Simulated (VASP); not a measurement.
Crystal: Ge.

```
Ge
1.0
     0.00000    2.82875    2.82875
     2.82875    0.00000    2.82875
     2.82875    2.82875    0.00000
Ge
2
Direct
  0.00000 0.00000 0.00000
  0.25000 0.25000 0.25000
```

Base run:

```yaml
Program: VASP 6.6.1
Functional: PBE
Potentials_or_basis: VASP PAW PBE potentials, release 64 (Ge_d)
Cutoff: 500 eV
k_mesh: 9 × 9 × 9
Occupations: gaussian, width 0.03 eV
Spin: non-collinear spin, zero start, spin-orbit coupling
Starting_moments: "[[0.0, 0.0, 0.0], [0.0, 0.0, 0.0]] μB"
```

Its results: pressure 3.6 GPa; net moment 0.00 μB per cell.

**Question.** The run is repeated on the same cell with these changes: functional from PBE to r2SCAN; cutoff from 500 eV to 550 eV. What comes out?

**Answer.** Pressure 0.8 GPa; net moment 0.00 μB per cell.

Caveats: the cell stands under pressure (at least some runs); the PAW data sets were made with another functional, which shifts forces and pressure a little (at least some runs).

Wall times with 2 atoms in the input: PBE single point with spin-orbit coupling, 3.3 min; r2SCAN single point with spin-orbit coupling, 22 min. They ran on one MPI rank of virtual AMD Turin. The times give a sense of scale, and aren't a controlled comparison. The hosts were shared, so the times are rough.
